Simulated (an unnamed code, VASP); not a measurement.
SiGe4Pt: VASP beside the unnamed code

```xyz
6
Lattice="-3.4021 3.4021 2.9342 3.4021 -3.4021 2.9342 3.4021 3.4021 -2.9342" Properties=species:S:1:pos:R:3 pbc="T T T"
Si    0.0000    0.0000    2.9342
Ge    1.1566    4.5587    1.4671
Ge   -1.1566    2.2456    1.4671
Ge    4.5587   -1.1566    1.4671
Ge    2.2456    1.1566    1.4671
Pt    0.0000    0.0000    0.0000
```

Change from the starting cell: species swapped into the Zr4FeNi type (I422, No. 97).

Alike in both runs: task relaxation of cell and atoms; functional PBE; k mesh 4 × 4 × 4; occupations gaussian, width 0.1 eV; no spin polarisation.

|  | VASP | unnamed code |
| --- | --- | --- |
| version | VASP 6.6.1 | unnamed code |
| potentials or method | VASP PAW PBE potentials, release 64 (Si, Ge_d, Pt), cutoff 600 eV | scalar-relativistic, plane waves, PAW |
| valence electrons in the cell | 70 | 78 |

|  | VASP | unnamed code | unnamed code less VASP |
| --- | --- | --- | --- |
| gap on the k mesh at the Fermi level, each at its own relaxed structure (eV) | none | none | - |
| relaxed volume (Å³/atom) | 18.03 | 18.07 | +0.036 |
| relaxed length of the cell vector where the two differ most in proportion (Å) | 5.199 | 5.203 | +0.0034 |

A gap of «none» marks a metal or a gap that the smearing closes. VASP's potentials hold 70 valence electrons a cell and the unnamed code's 78, so a difference there can come from the potentials and not from the codes.

Neither program's run includes spin-orbit coupling. Noted on VASP's run: the volume moved by over 15 %.

Time and hardware:

|  | VASP | unnamed code |
| --- | --- | --- |
| wall time | not given | 32 s |
| run on | 1 core | 1 thread |
| processor | Intel Xeon 6975P-C (Granite Rapids) | Intel Xeon 6975P-C (Granite Rapids) |
| launch command | `mpirun -np 1 vasp_std > vasp.out` | `dft run input.yaml --threads 1 --pin off --max-ram 2560MiB --backend cpu --events-out ev --progress --plain --runs-dir out` |

Each run was timed once on a host shared with other jobs, which can slow it. The unnamed code's time covers its whole relaxation, of 9 steps. The unnamed code was a development build.
